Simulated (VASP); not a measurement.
# Cu: single point with LDA

Cu, a slab with vacuum:

```xyz
4
Lattice="2.5341 0.0000 0.0000 -1.2670 2.1946 0.0000 0.0000 0.0000 20.1689" Properties=species:S:1:pos:R:3 pbc="T T T"
Cu    0.0000    1.4631    7.0000
Cu    1.2670    0.7315    9.0563
Cu    0.0000    1.4631   11.1126
Cu    1.2670    0.7315   13.1689
```

```json
{
 "Program": "VASP 6.6.1",
 "Task": "single point",
 "Functional": "LDA",
 "Potentials or basis": "VASP PAW LDA potentials, release 64 (Cu)",
 "Cutoff": "520 eV",
 "k mesh": "8 × 8 × 1",
 "Occupations": "methfessel-paxton, width 0.05 eV",
 "Spin": "no spin polarisation"
}
```

```yaml
Largest_force: 0.236 eV/Å
Band_gap_on_the_k_mesh: zero (bands 22 and 23 overlap by 4.55 eV)
```

Forces on the atoms (eV/Å):
```
Cu   0.000  0.000  0.236
Cu   0.000  0.000  0.082
Cu   0.000  0.000 -0.082
Cu   0.000  0.000 -0.236
```

Levels at points of the mesh, in eV from the Fermi level:
| k point | band 19 | band 20 | band 21 | band 22 | band 23 | band 24 | band 25 | band 26 |
| --- | --- | --- | --- | --- | --- | --- | --- | --- |
| (0.00, 0.00, 0.00) | -1.91 | -1.67 | -1.67 | -1.60 | -1.60 | -1.13 | -0.12 | 4.68 |
| (0.50, 0.00, 0.00) | -1.37 | -1.36 | 0.15 | 0.51 | 1.36 | 1.71 | 5.09 | 5.25 |

It took 53 s on 1 thread of Intel(R) Xeon(R) Processor (Emerald Rapids), on a shared host, peak memory 0.19 GiB.
